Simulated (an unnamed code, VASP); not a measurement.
FeSi in VASP and in the unnamed code

```
CELL_PARAMETERS angstrom
4.55070 0.00000 0.00000
0.00000 4.55070 0.00000
0.00000 0.00000 4.55070
ATOMIC_POSITIONS crystal
Fe 0.13274 0.13274 0.13274
Fe 0.36726 0.86726 0.63274
Fe 0.63274 0.36726 0.86726
Fe 0.86726 0.63274 0.36726
Si 0.83923 0.83923 0.83923
Si 0.66077 0.16077 0.33923
Si 0.33923 0.66077 0.16077
Si 0.16077 0.33923 0.66077
```

Alike in both runs: functional PBE; k mesh 8 × 8 × 8; no spin polarisation; Hubbard terms Fe d U = 2.0 eV.

The unnamed code relaxed the structure, and its values are those at the end. VASP's run is a single point on that final structure, the one shown.

```csv
,VASP,unnamed code
version,VASP 6.6.1,unnamed code
potentials or method,"VASP PAW PBE potentials, release 64 (Fe_sv, Si)","scalar-relativistic, plane waves, PAW"
plane-wave cutoff (eV),690,420
occupations,"gaussian, width 0.01 eV",fixed
valence electrons in the cell,80,80
```

The unnamed code gave:

```
pressure (GPa) : -14.0
```

Problem. What did VASP give for the same quantities?

Solution. Pressure (GPa): -13.9.

The programs project onto different local orbitals, so the same U acts differently, and such runs can settle in different states. The unnamed code's warnings: stress scf threshold loose.

Cost of the runs:

- unnamed code: 33 s of wall time on 4 threads of an Intel Xeon Platinum 8259CL (Skylake/Cascade Lake), started by `dft run input.yaml --threads 4 --pin off --max-ram 8192MiB --backend cpu --events-out ev --progress --plain --runs-dir out`.

Each time is that of a single run on a shared host, so it is rough. The unnamed code's time covers its whole relaxation, of 5 steps. The unnamed code was a development build.
